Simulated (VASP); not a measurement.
Write the native input for VASP 6.6.1 that does the following.

```yaml
Task: single point
Functional: PBEsol
Dispersion: D4
Potentials_or_basis: VASP PAW PBE potentials, release 64 (S, W_sv, Se)
Cutoff: 400 eV
k_mesh: 12 × 12 × 1
Occupations: gaussian, width 0.04 eV
Spin: no spin polarisation
Dipole_correction: yes
Further_INCAR_settings: ALGO = Normal; EDIFF = 1e-06; NBANDS = 20; NELMDL = -8
```

The structure of WSeS lies in POSCAR:

```
WSeS
1.0
    3.1894747019      0.0000000000      0.0000000000
   -1.5947373509      2.7621661166      0.0000000000
    0.0000000000      0.0000000000     24.5400000000
S W Se
1 1 1
Direct
    0.3333333333      0.6666666667      0.5561832388
    0.6666666667      0.3333333333      0.6188232368
    0.3333333333      0.6666666667      0.6884999337
```

The input as run:

INCAR

```
SYSTEM = WSeS
ALGO     = Normal         ! electronic algorithm
DIPOL    = 0.5 0.5 0.621
EDIFF    = 1E-6           ! SCF threshold, eV
ENCUT    = 400            ! plane-wave cutoff, eV
GGA      = PS             ! functional
GGA_COMPAT= .False.      
IDIPOL   = 3            
ISIF     = 2              ! what is computed and relaxed
ISMEAR   = 0              ! smearing method
IVDW     = 13             ! dispersion correction
LASPH    = .True.         ! aspherical terms in the spheres
LCHARG   = .True.         ! write CHGCAR
LDIPOL   = .True.       
LELF     = .True.         ! ELF
LREAL    = .False.        ! projectors in reciprocal space
LVACPOTAV= .True.       
LVHAR    = .True.       
LWAVE    = .False.        ! write WAVECAR
NBANDS   = 20             ! bands
NELM     = 120            ! most SCF steps
NELMDL   = -8           
PREC     = Accurate       ! precision mode
SIGMA    = 0.04           ! smearing width, eV
```

KPOINTS

```
k-points
0
Gamma
  12 12 1
  0 0 0
```

Potentials or basis: VASP PAW PBE potentials, release 64 (S, W_sv, Se).

Launch:

```console
$ cat potpaw_PBE.64/S/POTCAR potpaw_PBE.64/W_sv/POTCAR potpaw_PBE.64/Se/POTCAR > POTCAR
$ mpirun -np 1 vasp_std > vasp.out
```

Results of the run:

The largest force is 0.075 eV/Å and the band gap on the k mesh is 1.81 eV (least direct gap 1.90 eV). The dispersion energy per atom is -0.185 eV.

Caveat: the PAW data sets were made with another functional, which shifts forces and pressure a little; spin-orbit coupling is left out, which moves the levels of the heavy elements.

It took 2.9 min on 1 thread of Intel(R) Xeon(R) Processor (Emerald Rapids), on a shared host, peak memory 0.32 GiB.
